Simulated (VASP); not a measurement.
# NiO in VASP: further runs, part 2 of 2

VASP 6.6.1. The steps go on from the part before.

### 3 Single point, PBE+U, collinear spin, antiferromagnetic start

This run uses another cell than the first one, of 9.72 Å³/atom.

INCAR reads:

```
SYSTEM = NiO
ALGO = Normal ; EDIFF = 1E-6
ENCUT = 520 ; GGA = PE
ISIF = 2 ; ISMEAR = 0
ISPIN = 2 ; LASPH = .TRUE.
LCHARG = .FALSE. ; LDAU = .TRUE.
LDAUJ = 0 0 ; LDAUL = 2 -1
LDAUPRINT = 1 ; LDAUTYPE = 2
LDAUU = 6.2 0 ; LMAXMIX = 4
LORBIT = 11 ; LREAL = .FALSE.
LWAVE = .FALSE. ; MAGMOM = 2 -2 0 0
NBANDS = 28 ; NELM = 150
PREC = Accurate ; SIGMA = 0.05
```

KPOINTS reads:

```
k-points
0
G
  10 10 10
  0 0 0
```

POSCAR reads:

```
NiO
1.0
   -2.1337897282     -2.1337897282      4.2675794564
   -4.2675794564     -2.1337897282      2.1337897282
   -2.1337897282     -4.2675794564      2.1337897282
Ni O
2 2
Direct
    0.0000000000      0.0000000000      0.0000000000
    0.5000000000      0.5000000000      0.5000000000
    1.2500000000     -0.7500000000     -0.7500000000
    1.7500000000     -0.2500000000     -0.2500000000
```

Potentials or basis: VASP PAW PBE potentials, release 64 (Ni, O).

Launch:

```bash
> cat potpaw_PBE.64/Ni/POTCAR potpaw_PBE.64/O/POTCAR > POTCAR
> mpirun -np 1 vasp_std > vasp.out
```

OUTCAR:

```text
SYSTEM = NiO
   EDIFF = 1E-6
   ENCUT = 520
   GGA = PE
   ISIF = 2
   ISMEAR = 0
   ISPIN = 2
   LASPH = .TRUE.
   LORBIT = 11
   LREAL = .FALSE.
   NELM = 150
   PREC = Accurate

 ion  position               nearest neighbor table
   1  0.000  0.000  0.000-   4 2.13   4 2.13   4 2.13   3 2.13   3 2.13   3 2.13   2 3.02   2 3.02
                             2 3.02   2 3.02   2 3.02   2 3.02
   2  0.500  0.500  0.500-   3 2.13   3 2.13   3 2.13   4 2.13   4 2.13   4 2.13   1 3.02   1 3.02
                             1 3.02   1 3.02   1 3.02   1 3.02
   3  0.250  0.250  0.250-   1 2.13   1 2.13   1 2.13   2 2.13   2 2.13   2 2.13
   4  0.750  0.750  0.750-   2 2.13   2 2.13   2 2.13   1 2.13   1 2.13   1 2.13

  LATTYP: Found a trigonal (rhomboedric) cell.
 ALAT       =     5.2266960525
 COS(alpha) =     0.8333333333

  Lattice vectors:

 A1 = (  -2.1337897282,  -2.1337897282,   4.2675794564)
 A2 = (  -4.2675794564,  -2.1337897282,   2.1337897282)
 A3 = (  -2.1337897282,  -4.2675794564,   2.1337897282)

Analysis of symmetry for initial positions (statically):
=====================================================================
 Subroutine PRICEL returns following result:

  LATTYP: Found a face centered cubic cell.
 ALAT       =     4.2675794564
[... 12 lines left out ...]
 Subroutine GETGRP returns: Found 12 space group operations
 (whereof 12 operations were pure point group operations)
 out of a pool of 12 trial point group operations.

The static configuration has the point symmetry D_3d.

Analysis of symmetry for dynamics (positions and initial velocities):
=====================================================================
 Subroutine PRICEL returns following result:

  LATTYP: Found a face centered cubic cell.
 ALAT       =     4.2675794564
[... 12 lines left out ...]
 Subroutine GETGRP returns: Found 12 space group operations
 (whereof 12 operations were pure point group operations)
 out of a pool of 12 trial point group operations.

The dynamic configuration has the point symmetry D_3d.

Analysis of structural, dynamic, and magnetic symmetry:
=====================================================================
 Subroutine PRICEL returns following result:

  LATTYP: Found a face centered cubic cell.
 ALAT       =     4.2675794564
[... 12 lines left out ...]
 Subroutine GETGRP returns: Found 12 space group operations
 (whereof 12 operations were pure point group operations)
 out of a pool of 12 trial point group operations.

The overall configuration has the point symmetry D_3d.

 Subroutine INISYM returns: Found 12 space group operations
 (whereof 12 operations are pure point group operations),
 and found     2 'primitive' translations

----------------------------------------------------------------------------------------

                                     Primitive cell

  volume of cell :      19.4305

  direct lattice vectors                    reciprocal lattice vectors
     2.133789728 -2.133789728  0.000000000     0.234324870 -0.234324870  0.234324870
    -0.000000000 -2.133789728 -2.133789728    -0.234324870 -0.234324870 -0.234324870
[... 165 lines left out ...]

spin component  1

  0.9801 -0.0000  0.0002 -0.0000  0.0000
 -0.0000  0.9801  0.0001  0.0000 -0.0002
  0.0002  0.0001  0.1416  0.0001 -0.0000
 -0.0000  0.0000  0.0001  0.9801  0.0002
  0.0000 -0.0002 -0.0000  0.0002  0.1416

spin component  2

  0.9818  0.0000 -0.0000  0.0000 -0.0000
  0.0000  0.9818 -0.0000 -0.0000  0.0000
 -0.0000 -0.0000  1.0227 -0.0000 -0.0000
  0.0000 -0.0000 -0.0000  0.9818 -0.0000
 -0.0000  0.0000 -0.0000 -0.0000  1.0227

 occupancies and eigenvectors

  o =  0.1416  v = -0.0000  0.0002  0.0336 -0.0002  0.9994  0.0000  0.0000  0.0000  0.0000  0.0000      0.0000  0.0000  0.0000  0.0000  0.0000  0.0000  0.0000  0.0000  0.0000  0.0000
  o =  0.1416  v = -0.0002 -0.0001  0.9994 -0.0001 -0.0336  0.0000  0.0000  0.0000  0.0000  0.0000      0.0000  0.0000  0.0000  0.0000  0.0000  0.0000  0.0000  0.0000  0.0000  0.0000
  o =  0.9801  v =  0.6402  0.7590  0.0002 -0.1188 -0.0002  0.0000  0.0000  0.0000  0.0000  0.0000      0.0000  0.0000  0.0000  0.0000  0.0000  0.0000  0.0000  0.0000  0.0000  0.0000
  o =  0.9801  v =  0.5068 -0.3010  0.0002  0.8078  0.0002  0.0000  0.0000  0.0000  0.0000  0.0000      0.0000  0.0000  0.0000  0.0000  0.0000  0.0000  0.0000  0.0000  0.0000  0.0000
  o =  0.9801  v =  0.5774 -0.5774 -0.0000 -0.5774 -0.0000  0.0000  0.0000  0.0000  0.0000  0.0000      0.0000  0.0000  0.0000  0.0000  0.0000  0.0000  0.0000  0.0000  0.0000  0.0000
  o =  0.9818  v =  0.0000  0.0000  0.0000  0.0000  0.0000  0.5774 -0.5774  0.0000 -0.5774  0.0000      0.0000  0.0000  0.0000  0.0000  0.0000  0.0000  0.0000  0.0000  0.0000  0.0000
  o =  0.9818  v =  0.0000  0.0000  0.0000  0.0000  0.0000  0.7862  0.5838  0.0009  0.2024 -0.0003      0.0000  0.0000  0.0000  0.0000  0.0000  0.0000  0.0000  0.0000  0.0000  0.0000
  o =  0.9818  v =  0.0000  0.0000  0.0000  0.0000  0.0000  0.2202 -0.5708  0.0003  0.7910  0.0009      0.0000  0.0000  0.0000  0.0000  0.0000  0.0000  0.0000  0.0000  0.0000  0.0000
  o =  1.0227  v =  0.0000  0.0000  0.0000  0.0000  0.0000  0.0008  0.0004 -1.0000  0.0004 -0.0000      0.0000  0.0000  0.0000  0.0000  0.0000  0.0000  0.0000  0.0000  0.0000  0.0000
  o =  1.0227  v =  0.0000  0.0000  0.0000  0.0000  0.0000  0.0000  0.0007 -0.0000 -0.0007  1.0000      0.0000  0.0000  0.0000  0.0000  0.0000  0.0000  0.0000  0.0000  0.0000  0.0000

 number of electron      31.9999988 magnetization       0.0000000

 Free energy of the ion-electron system (eV)
  ---------------------------------------------------
  ext. energy  EPLUGINS =         0.00000000
  ---------------------------------------------------
  free energy    TOTEN  =       -20.40964603 eV

  energy without entropy =      -20.40964603  energy(sigma->0) =      -20.40964603

 E-fermi :   5.7695     XC(G=0): -12.2708

 val. band max:        5.4992357957   @ k =   0.5000   0.5000   0.5000
 cond. band min:       8.4501919891   @ k =   0.0000   0.0000   0.0000
 fundamental gap:      2.9509561933
 Fermi energy:         5.7694860463

 spin component 1

 k-point     1 :       0.0000    0.0000    0.0000
  band No.  band energies     occupation
      1     -12.2698      1.00000
      2     -11.0021      1.00000
      3      -1.0264      1.00000
      4      -0.5718      1.00000
      5      -0.5718      1.00000
      6       1.2330      1.00000
[... 1481 lines left out ...]
     27      24.3062      0.00000
     28      26.7774      0.00000

 [... further k-points ...]

------------------------ aborting loop because EDIFF is reached ----------------------------------------

  FORCE on cell =-STRESS in cart. coord.  units (eV):
  Direction    XX          YY          ZZ          XY          YZ          ZX
  --------------------------------------------------------------------------------------
  -------------------------------------------------------------------------------------
  Total       -2.3499569     -2.3499569     -2.3499569     -0.0117602      0.0117602      0.0117602
  in kB      -96.8847961    -96.8847961    -96.8847961     -0.4848540      0.4848540      0.4848540
  external PRESSURE =     -96.8847961 kB  Pullay stress =       0.0000000 kB

 VOLUME and BASIS-vectors are now :
 -----------------------------------------------------------------------------
  energy-cutoff  :      520.00
  volume of cell :       38.86
      direct lattice vectors                 reciprocal lattice vectors
    -2.133789728 -2.133789728  4.267579456     0.117162435  0.117162435  0.351487305
    -4.267579456 -2.133789728  2.133789728    -0.351487305  0.117162435 -0.117162435
    -2.133789728 -4.267579456  2.133789728     0.117162435 -0.351487305 -0.117162435

 POSITION                                       TOTAL-FORCE (eV/Angst)
 -----------------------------------------------------------------------------------
      0.00000      0.00000      0.00000         0.000000     -0.000000     -0.000000
     -4.26758     -4.26758      4.26758         0.000000     -0.000000      0.000000
     -2.13379     -2.13379      2.13379        -0.000000      0.000000     -0.000000
     -6.40137     -6.40137      6.40137        -0.000000     -0.000000      0.000000
 -----------------------------------------------------------------------------------
    total drift:                                0.000000      0.000000      0.000000

  FREE ENERGIE OF THE ION-ELECTRON SYSTEM (eV)
  ---------------------------------------------------
  free  energy   TOTEN  =       -20.4096460303 eV

  energy  without entropy=      -20.4096460303  energy(sigma->0) =      -20.40964603

 total charge

# of ion       s       p       d       tot
------------------------------------------
    1        0.324   0.375   8.189   8.888
    2        0.324   0.375   8.189   8.888
    3        1.550   3.440   0.000   4.990
    4        1.550   3.440   0.000   4.990
--------------------------------------------------
tot          3.748   7.631  16.379  27.757

 magnetization (x)

# of ion       s       p       d       tot
------------------------------------------
    1       -0.001  -0.004   1.766   1.761
    2        0.001   0.004  -1.766  -1.761
    3        0.000   0.000   0.000   0.000
    4        0.000   0.000   0.000   0.000
--------------------------------------------------
tot          0.000   0.000   0.000   0.000
```

Wall time 7 min (1 thread of AMD EPYC 9R45 (Zen 5), shared host); peak memory 0.37 GiB.

What came out:

```yaml
Free_energy: -20.4096 eV
Pressure: -9.7 GPa
Band_gap_on_the_k_mesh: 2.95 eV
Net_moment: 0.00 μB per cell
Site_moments: Ni +1.76, -1.76; O +0.00 μB
Valence_electrons_inside_the_program's_atomic_spheres: Ni 8.89; O 4.99
```

Levels at points of the mesh, in eV from the valence-band top:
Spin up:
| k point | band 13 | band 14 | band 15 | band 16 | band 17 | band 18 | band 19 | band 20 |
| --- | --- | --- | --- | --- | --- | --- | --- | --- |
| (0.00, 0.00, 0.00) | -0.69 | -0.65 | -0.65 | -0.65 | 2.95 | 4.21 | 4.21 | 7.10 |
| (0.50, 0.00, 0.00) | -1.87 | -1.64 | -1.22 | -0.58 | 4.14 | 4.16 | 8.65 | 8.95 |
| (0.50, 0.50, 0.00) | -1.93 | -1.93 | -0.62 | -0.53 | 4.38 | 4.50 | 7.10 | 7.39 |
| (0.50, 0.50, 0.50) | -1.22 | -1.22 | 0.00 | 0.00 | 4.09 | 4.09 | 5.66 | 5.78 |
Spin down:
```csv
k point,band 12,band 13,band 14,band 15,band 16,band 17,band 18,band 19,band 20,band 21
"(0.00, 0.00, 0.00)",-0.69,-0.69,-0.65,-0.65,-0.65,2.95,4.21,4.21,7.10,11.17
"(0.50, 0.00, 0.00)",-2.21,-1.87,-1.64,-1.22,-0.58,4.14,4.16,8.65,8.95,10.83
"(0.50, 0.50, 0.00)",-2.06,-1.93,-1.93,-0.62,-0.53,4.38,4.50,7.10,7.39,11.18
"(0.50, 0.50, 0.50)",-1.94,-1.22,-1.22,0.00,0.00,4.09,4.09,5.66,5.78,12.90
```

Eigenvalues of the final occupation matrices:
| site | spin | trace | eigenvalues |
| --- | --- | --- | --- |
| site 1 d | 1 | 4.99 | 0.98 0.98 0.98 1.02 1.02 |
| site 1 d | 2 | 3.22 | 0.14 0.14 0.98 0.98 0.98 |
| site 2 d | 1 | 3.22 | 0.14 0.14 0.98 0.98 0.98 |
| site 2 d | 2 | 4.99 | 0.98 0.98 0.98 1.02 1.02 |

Caveat: the cell stands under tension. The state reached can hang on the start; a lower one may exist.
